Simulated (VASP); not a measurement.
A run of VASP 6.6.1 is set up as follows.

File INCAR:

```
SYSTEM = Ge2Sb2O
ALGO = Normal
EDIFF = 1E-6
ENCUT = 600
GGA = PE
GGA_COMPAT = .FALSE.
ISIF = 2
ISMEAR = 0
LASPH = .TRUE.
LCHARG = .TRUE.
LELF = .TRUE.
LREAL = .FALSE.
LVHAR = .TRUE.
LWAVE = .FALSE.
NBANDS = 30
NELM = 120
PREC = Accurate
SIGMA = 0.1
```

The input KPOINTS:

```
k-points
0
G
  12 12 4
  0 0 0
```

POSCAR

```
Ge2Sb2O
1.0
    3.4019451364      0.0000000000      0.0000000000
    0.0000000000      3.4019451364      0.0000000000
    0.0000000000      0.0000000000      9.0188371432
Ge Sb O
2 2 1
Direct
    0.5000000000      0.5000000000      0.2204151870
    0.5000000000      0.5000000000      0.7795848130
    0.0000000000      0.0000000000      0.0000000000
    0.0000000000      0.0000000000      0.5000000000
    0.5000000000      0.5000000000      0.5000000000
```

Potentials or basis: VASP PAW PBE potentials, release 64 (Ge_d, Sb, O).

Run with:

```sh
$ cat potpaw_PBE.64/Ge_d/POTCAR potpaw_PBE.64/Sb/POTCAR potpaw_PBE.64/O/POTCAR > POTCAR
$ mpirun -np 1 vasp_std > vasp.out
```

What does it give for the band gap on the k mesh?

Zero (bands 22 and 23 overlap by 2.51 eV).

What does it give for the largest force?

0.003 eV/Å.

Stress tensor (GPa, compression positive):
```
-0.40  0.00  0.00
 0.00 -0.40  0.00
 0.00  0.00 -0.18
```

Caveat: spin-orbit coupling is left out, which moves the levels of the heavy elements.

The PBE single point behind this (5 atoms in its input) took 3.7 min (wall time) on one MPI rank of virtual AMD Turin. The host was shared with other jobs.
